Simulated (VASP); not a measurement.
# Sc3NbO2 (P6/mmm) in VASP: notebook

Runs on Sc3NbO2. Level: PBE. Tasks: single point, relaxation of cell and atoms.

Everything below comes from runs of VASP 6.6.1. Logs are shortened: lines on timing, memory, paths and dates and some standing lists are left out, and cuts for length are marked.

## (1) The cell of the first run

The structure is hexagonal, space group P6/mmm (No. 191). The conventional cell has a = 6.096 Å, b = 6.096 Å, c = 2.775 Å, α = 90.00°, β = 90.00°, γ = 120.00°. Within 3.1 Å of Sc (site symmetry mmm) lie 4 O at 2.24 Å and 6 Sc at 2.78 to 3.05 Å. Nb (site symmetry 6/mmm) has 2 Nb at 2.78 Å and 12 Sc at 3.35 Å and 6 O at 3.52 Å within 3.7 Å. O (site symmetry -6m2) has 6 Sc at 2.24 Å and 2 O at 2.78 Å within 3.0 Å.

The cell was generated, and may not be a known phase.

## (2) Single point, PBE

Contents of INCAR:

```
PREC = Accurate
ENCUT = 520
EDIFF = 1E-6
ISMEAR = 0
SIGMA = 0.1
LREAL = F
LASPH = T
NELM = 60
ALGO = Normal
ISIF = 2
LWAVE = F
LCHARG = T
GGA = PE
LELF = T
LVHAR = T
NBANDS = 38
```

Contents of KPOINTS:

```
regular mesh
0
Gamma
  3 3 6
```

Contents of POSCAR:

```
Sc3NbO2
1.0
    6.0961693595      0.0000000000      0.0000000000
   -3.0480846797      5.2794375311      0.0000000000
    0.0000000000      0.0000000000      2.7752834239
Sc Nb O
3 1 2
Direct
    0.5000000000      0.5000000000      0.5000000000
    0.5000000000      0.0000000000      0.5000000000
    0.0000000000      0.5000000000      0.5000000000
    0.0000000000      0.0000000000      0.0000000000
    0.6666666667      0.3333333333      0.0000000000
    0.3333333333      0.6666666667      0.0000000000
```

Potentials or basis: VASP PAW PBE potentials, release 64 (Sc_sv, Nb_sv, O).

On the command line:

```sh
> cat potpaw_PBE.64/Sc_sv/POTCAR potpaw_PBE.64/Nb_sv/POTCAR potpaw_PBE.64/O/POTCAR > POTCAR
> mpirun -np 1 vasp_std > vasp.out
```

OUTCAR:

```text
PREC = Accurate
   ENCUT = 520
   EDIFF = 1E-6
   ISMEAR = 0
   LREAL = F
   LASPH = T
   NELM = 60
   ISIF = 2
   GGA = PE

 ion  position               nearest neighbor table
   1  0.500  0.500  0.500-   5 2.24   6 2.24   5 2.24   6 2.24   2 3.05   2 3.05   3 3.05   3 3.05

   2  0.500  0.000  0.500-   5 2.24   6 2.24   5 2.24   6 2.24   1 3.05   1 3.05   3 3.05   3 3.05

   3  0.000  0.500  0.500-   5 2.24   6 2.24   5 2.24   6 2.24   1 3.05   1 3.05   2 3.05   2 3.05

   4  0.000  0.000  0.000-
   5  0.667  0.333  0.000-   2 2.24   2 2.24   3 2.24   3 2.24   1 2.24   1 2.24
   6  0.333  0.667  0.000-   2 2.24   2 2.24   3 2.24   3 2.24   1 2.24   1 2.24

  LATTYP: Found a hexagonal cell.
 ALAT       =     6.0961693595
 C/A-ratio  =     0.4552503811

  Lattice vectors:

 A1 = (   6.0961693595,   0.0000000000,   0.0000000000)
 A2 = (  -3.0480846797,   5.2794375311,   0.0000000000)
 A3 = (   0.0000000000,   0.0000000000,   2.7752834239)

Analysis of symmetry for initial positions (statically):
=====================================================================
 Subroutine PRICEL returns:
 Original cell was already a primitive cell.

 Routine SETGRP: Setting up the symmetry group for a
 hexagonal supercell.

 Subroutine GETGRP returns: Found 24 space group operations
 (whereof 24 operations were pure point group operations)
 out of a pool of 24 trial point group operations.

The static configuration has the point symmetry D_6h.

Analysis of symmetry for dynamics (positions and initial velocities):
=====================================================================
 Subroutine PRICEL returns:
 Original cell was already a primitive cell.

 Routine SETGRP: Setting up the symmetry group for a
 hexagonal supercell.

 Subroutine GETGRP returns: Found 24 space group operations
 (whereof 24 operations were pure point group operations)
 out of a pool of 24 trial point group operations.

The dynamic configuration has the point symmetry D_6h.

 Subroutine INISYM returns: Found 24 space group operations
 (whereof 24 operations are pure point group operations),
 and found     1 'primitive' translations

----------------------------------------------------------------------------------------

                                     Primitive cell

[... 85 lines left out ...]
   EDIFF  = 0.1E-05   stopping-criterion for ELM
   LREAL  =      F    real-space projection
   EDIFFG = 0.1E-04   stopping-criterion for IOM
   NSW    =      0    number of steps for IOM
   IBRION =     -1    ionic relax: 0-MD 1-quasi-New 2-CG
   NFREE  =      0    steps in history (QN), initial steepest desc. (CG)
   ISIF   =      2    stress and relaxation
   ISYM   =      2    0-nonsym 1-usesym 2-fastsym
   POTIM  = 0.5000    time-step for ionic-motion
   TEBEG  =    0.0;   TEEND  =   0.0 temperature during run
   PSTRESS=    0.0 pullay stress
   NELECT =      58.0000    total number of electrons
   NUPDOWN=      -1.0000    fix difference up-down
   EMIN   =  10.00;   EMAX   =-10.00  energy-range for DOS
   EFERMI =   0.00;   METHOD = LEGACY
   ISMEAR =     0;   SIGMA  =   0.10  broadening in eV -4-tet -1-fermi 0-gaus
   EFERMI_NEDOS =   21; number of points for ismear=-14 and -15
   IALGO  =     38    algorithm
   IMIX   =      4    mixing-type and parameters
     AMIX     =   0.40;   BMIX     =  1.00
     AMIX_MAG =   1.60;   BMIX_MAG =  1.00
  volume/ion in A,a.u.               =      14.89       100.46
  Fermi-wavevector in a.u.,A,eV,Ry     =   1.417643  2.678956 27.343780  2.009711
  Thomas-Fermi vector in A             =   2.538852
   LORBIT       =      0    0 simple, 1 ext, 2 COOP (PROOUT), +10 PAW based schemes
   GGA     = PE    functional components
   LHFCALC =     F    Hartree Fock is set to
   AEXX    =    0.0000 exact exchange contribution
   IVDW    =     0    specifies the selected vdW correction
   LEPSILON=     F    determine dielectric tensor
   LRPA    =     F    only Hartree local field effects (RPA)
 non-spin polarized calculation
 Gauss-broadening in eV      SIGMA  =   0.10
  energy-cutoff  :      520.00
  volume of cell :       89.32
 maximum number of plane-waves:      2428
 NGX is ok and might be reduce to    48

 number of electron      58.0000000 magnetization

 Free energy of the ion-electron system (eV)
  ---------------------------------------------------
  ext. energy  EPLUGINS =         0.00000000
  ---------------------------------------------------
  free energy    TOTEN  =       -48.27500323 eV

  energy without entropy =      -48.23775017  energy(sigma->0) =      -48.25637670

 E-fermi :   6.8804     XC(G=0): -11.3825

 val. band max:        6.8147875013   @ k =   0.3333   0.3333   0.3333
 cond. band min:       6.8983447725   @ k =   0.0000   0.0000   0.3333
 fundamental gap:      0.0835572712
 Fermi energy:         6.8803932515

 k-point     1 :       0.0000    0.0000    0.0000
  band No.  band energies     occupation
      1     -47.4511      2.00000
      2     -42.7510      2.00000
      3     -42.6701      2.00000
      4     -42.6701      2.00000
      5     -23.5501      2.00000
      6     -23.5501      2.00000
[... 481 lines left out ...]
     37      10.3830      0.00000
     38      10.3882      0.00000

------------------------ aborting loop because EDIFF is reached ----------------------------------------

  FORCE on cell =-STRESS in cart. coord.  units (eV):
  Direction    XX          YY          ZZ          XY          YZ          ZX
  --------------------------------------------------------------------------------------
  -------------------------------------------------------------------------------------
  Total        0.1508004      0.1508004      0.2736474      0.0000000      0.0000000      0.0000000
  in kB        2.7049616      2.7049616      4.9085116      0.0000000      0.0000000      0.0000000
  external PRESSURE =       3.4394783 kB  Pullay stress =       0.0000000 kB

 VOLUME and BASIS-vectors are now :
 -----------------------------------------------------------------------------
  energy-cutoff  :      520.00
  volume of cell :       89.32
      direct lattice vectors                 reciprocal lattice vectors
     6.096169360  0.000000000  0.000000000     0.164037437  0.094707059  0.000000000
    -3.048084680  5.279437531  0.000000000     0.000000000  0.189414117  0.000000000
     0.000000000  0.000000000  2.775283424     0.000000000  0.000000000  0.360323559

 POSITION                                       TOTAL-FORCE (eV/Angst)
 -----------------------------------------------------------------------------------
      1.52404      2.63972      1.38764        -0.000000      0.000000      0.000000
      3.04808      0.00000      1.38764        -0.000000      0.000000      0.000000
     -1.52404      2.63972      1.38764        -0.000000      0.000000      0.000000
      0.00000      0.00000      0.00000        -0.000000      0.000000      0.000000
      3.04808      1.75981      0.00000         0.000000      0.000000      0.000000
     -0.00000      3.51963      0.00000        -0.000000     -0.000000      0.000000
 -----------------------------------------------------------------------------------
    total drift:                               -0.000000      0.000000     -0.000000

  FREE ENERGIE OF THE ION-ELECTRON SYSTEM (eV)
  ---------------------------------------------------
  free  energy   TOTEN  =       -48.2750032274 eV

  energy  without entropy=      -48.2377501721  energy(sigma->0) =      -48.25637670
```

OSZICAR:

```text
N       E                     dE             d eps       ncg     rms          rms(c)
DAV:   1     0.106754731686E+04    0.10675E+04   -0.27302E+04   912   0.171E+03
DAV:   2     0.806270048396E+02   -0.98692E+03   -0.97171E+03  1096   0.660E+02
DAV:   3    -0.450289517625E+02   -0.12566E+03   -0.12206E+03  1484   0.260E+02
DAV:   4    -0.556522087029E+02   -0.10623E+02   -0.99311E+01  1640   0.676E+01
DAV:   5    -0.563626987761E+02   -0.71049E+00   -0.69487E+00  1648   0.162E+01    0.199E+01
DAV:   6    -0.495650922889E+02    0.67976E+01   -0.58383E+01  1442   0.471E+01    0.104E+01
DAV:   7    -0.493960690341E+02    0.16902E+00   -0.26786E+01  1384   0.260E+01    0.788E+00
DAV:   8    -0.483556225959E+02    0.10404E+01   -0.46484E+00  1500   0.977E+00    0.414E+00
DAV:   9    -0.482963867487E+02    0.59236E-01   -0.75915E-01  1360   0.505E+00    0.119E+00
DAV:  10    -0.482758275460E+02    0.20559E-01   -0.24027E-01  1444   0.206E+00    0.431E-01
DAV:  11    -0.482749918006E+02    0.83575E-03   -0.17355E-02  1632   0.723E-01    0.154E-01
DAV:  12    -0.482750343403E+02   -0.42540E-04   -0.26502E-03  1410   0.370E-01    0.572E-02
DAV:  13    -0.482750392458E+02   -0.49055E-05   -0.78151E-04  1320   0.232E-01    0.501E-02
DAV:  14    -0.482750027546E+02    0.36491E-04   -0.18138E-04  1274   0.107E-01    0.712E-03
DAV:  15    -0.482750040129E+02   -0.12583E-05   -0.17514E-05  1320   0.266E-02    0.696E-03
DAV:  16    -0.482750032274E+02    0.78549E-06   -0.56417E-06   940   0.177E-02
   1 F= -.48275003E+02 E0= -.48256377E+02  d E =-.372531E-01
```

stdout:

```text
POSCAR found type information on POSCAR ScNbO
 POSCAR found :  3 types and       6 ions
 scaLAPACK will be used
 LDA part: xc-table for (Slater+PW92), standard interpolation
 POSCAR, INCAR and KPOINTS ok, starting setup
 FFT: planning ... GRIDC
 FFT: planning ... GRID_SOFT
 FFT: planning ... GRID
 WAVECAR not read
 entering main loop
```

It took 59 s on 1 thread of Intel Xeon 8481C, shared host; peak memory 0.24 GiB.

What came out:

| Property | Result |
| --- | --- |
| Free energy | -48.2750 eV |
| Pressure | 0.3 GPa |
| Band gap on the k mesh | zero (bands 29 and 30 overlap by 1.01 eV) |

Levels at points of the mesh, in eV from the Fermi level:
```csv
k point,band 27,band 28,band 29,band 30,band 31,band 32
"(0.00, 0.00, 0.00)",-1.04,-1.04,-0.55,0.04,0.04,1.33
"(0.00, 0.00, 0.50)",-0.40,-0.09,-0.09,0.37,0.37,0.45
```

Caveat: the k points lie up to 0.40 Å⁻¹ apart, too coarse for converged energies and pressures of a metal.

## (3) Relaxation of cell and atoms, PBE

This run uses another cell than the first one, of 14.81 Å³/atom.

Contents of INCAR:

```
ALGO = Normal
EDIFF = 1E-6
EDIFFG = -0.04
ENCUT = 600
GGA = PE
IBRION = 2
ISIF = 3
ISMEAR = 0
LASPH = T
LCHARG = F
LREAL = F
LWAVE = F
NELM = 100
NSW = 90
PREC = Accurate
SIGMA = 0.1
```

Contents of KPOINTS:

```
k-points
0
Gamma
  3 3 6
```

POSCAR: that of step 2 with these lines changed.

```diff
@@ -2,5 +2,5 @@
 1.0
-    6.0961693595      0.0000000000      0.0000000000
-   -3.0480846797      5.2794375311      0.0000000000
-    0.0000000000      0.0000000000      2.7752834239
+    6.1026121828      0.0000000000      0.0000000000
+   -3.0513060914      5.2850171798      0.0000000000
+    0.0000000000      0.0000000000      2.7552819019
 Sc Nb O
```

Potentials or basis: VASP PAW PBE potentials, release 64 (Sc_sv, Nb_sv, O).

On the command line:

```sh
> cat potpaw_PBE.64/Sc_sv/POTCAR potpaw_PBE.64/Nb_sv/POTCAR potpaw_PBE.64/O/POTCAR > POTCAR
> mpirun -np 1 vasp_std > vasp.out
```

It took 2.5 min on 1 thread of Intel Xeon 8481C, shared host; peak memory 0.27 GiB.

The run converged. Its results:

* Free energy: -48.2803 eV
* Relaxed volume: 14.95 Å³/atom
* Relaxed cell: a = 6.109 Å, b = 6.109 Å, c = 2.776 Å, α = 90.00°, β = 90.00°, γ = 120.00°
* Space group after relaxing (to 0.1 Å): P6/mmm (No. 191)
* Energy gained by relaxing: 0.9 meV/atom
* Ionic steps: 3
* Pressure after relaxing: -0.2 GPa
* Band gap on the k mesh: zero (bands 29 and 30 overlap by 1.01 eV)

Stress tensor (GPa, compression positive):
```
-0.40  0.00  0.00
 0.00 -0.40  0.00
 0.00  0.00  0.11
```

The path:
```
step  energy change (eV)  largest force (eV/Å)  pressure (GPa)  volume (Å³)
   1              0.0000                0.0000            1.13        88.86
   2             -0.0039                0.0000           -0.96        90.21
   3             -0.0057                0.0000           -0.23        89.73
```

Final structure:
```cif
data_structure
_symmetry_space_group_name_H-M 'P 1'
_symmetry_Int_Tables_number 1
_cell_length_a 6.1093
_cell_length_b 6.1093
_cell_length_c 2.7760
_cell_angle_alpha 90.000
_cell_angle_beta 90.000
_cell_angle_gamma 120.000
_cell_volume 89.73
loop_
_atom_site_label
_atom_site_type_symbol
_atom_site_fract_x
_atom_site_fract_y
_atom_site_fract_z
_atom_site_occupancy
Sc1 Sc 0.50000 0.50000 0.50000 1
Sc2 Sc 0.50000 0.00000 0.50000 1
Sc3 Sc 0.00000 0.50000 0.50000 1
Nb1 Nb 0.00000 0.00000 0.00000 1
O1 O 0.66667 0.33333 0.00000 1
O2 O 0.33333 0.66667 0.00000 1
```

Levels at points of the mesh, in eV from the Fermi level:
```csv
k point,band 26,band 27,band 28,band 29,band 30,band 31,band 32,band 33
"(0.00, 0.00, 0.00)",-1.63,-1.04,-1.04,-0.55,0.03,0.03,1.32,1.32
"(0.00, 0.00, 0.50)",-1.26,-0.39,-0.09,-0.09,0.38,0.38,0.45,1.41
```

Caveat: the k points lie up to 0.40 Å⁻¹ apart in the final cell, too coarse for converged energies and pressures of a metal.

The gap in the log of VASP goes by the Fermi energy; the results here count the filled bands.